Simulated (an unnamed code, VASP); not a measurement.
ScGa3P2: VASP beside the unnamed code

```xyz
6
Lattice="5.0017 0.0000 0.0000 -2.5008 4.3316 0.0000 0.0000 0.0000 6.1270" Properties=species:S:1:pos:R:3 pbc="T T T"
Sc    0.0000    0.0000    3.0635
Ga    0.0000    0.0000    0.0000
Ga    0.0000    2.8877    3.0635
Ga    2.5008    1.4439    3.0635
P     0.0000    2.8877    0.0000
P     2.5008    1.4439    0.0000
```

Alike in both runs: task relaxation of cell and atoms; functional PBE; k mesh 6 × 6 × 4; occupations gaussian, width 0.1 eV; no spin polarisation.

|  | VASP | unnamed code |
| --- | --- | --- |
| version | VASP 6.6.1 | unnamed code |
| potentials or method | VASP PAW PBE potentials, release 64 (Sc_sv, Ga_d, P) | scalar-relativistic, plane waves, PAW |
| plane-wave cutoff (eV) | 600 | 420 |
| valence electrons in the cell | 60 | 60 |

|  | VASP | unnamed code | unnamed code less VASP |
| --- | --- | --- | --- |
| gap on the k mesh at the Fermi level, each at its own relaxed structure (eV) | none | none | - |
| relaxed volume (Å³/atom) | 18.85 | 18.77 | -0.087 |
| relaxed length of the cell vector where the two differ most in proportion (Å) | 5.502 | 5.479 | -0.0224 |

A gap of «none» marks a metal or a gap that the smearing closes.

Cost of the runs:

- unnamed code: 18 s of wall time on 1 thread of an AMD EPYC 9R45 (Zen 5), started by `dft run input.yaml --threads 1 --pin off --max-ram 2560MiB --backend cpu --events-out ev --progress --plain --runs-dir out`.

Each time is that of a single run on a shared host, so it is rough. The unnamed code's time covers its whole relaxation, of 6 steps. The unnamed code was a development build.
